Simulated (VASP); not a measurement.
Er:

```
CELL_PARAMETERS angstrom
-1.72211 1.72211 1.72211
1.72211 -1.72211 1.72211
1.72211 1.72211 -1.72211
ATOMIC_POSITIONS crystal
Er 0.00000 0.00000 0.00000
```

This isn't the form of Er at room conditions, which is hcp.

Base run:

- Program: VASP 6.6.1
- Functional: PBEsol
- Potentials or basis: VASP PAW PBE potentials, release 64 (Er)
- Cutoff: 600 eV
- k mesh: 12 × 12 × 12
- Occupations: fermi-dirac, width 0.05 eV
- Spin: no spin polarisation

Its results: pressure 17.2 GPa.

The run is repeated on the same cell with these changes: spin from no spin polarisation to collinear spin, ferromagnetic start; further incar settings from ALGO = Normal; EDIFF = 1e-06; NBANDS = 17 to ALGO = Normal; EDIFF = 1e-06; NBANDS = 21. What comes out?

Pressure 21.2 GPa; net moment 2.26 μB per cell; site moments Er +2.30 μB.

Caveats: the cell stands under pressure; the PAW data sets were made with another functional, which shifts forces and pressure a little; the magnetic or orbital state may not be the lowest (at least some runs).

Cost: of two timed runs behind this (PBEsol single point), the shorter took 91 s of wall time and the longer 2.8 min, on one MPI rank of Intel Xeon (Emerald Rapids) or Intel Xeon 8481C. Launch command: `mpirun -np 1 vasp_std > vasp.out`. The hosts were shared with other jobs.
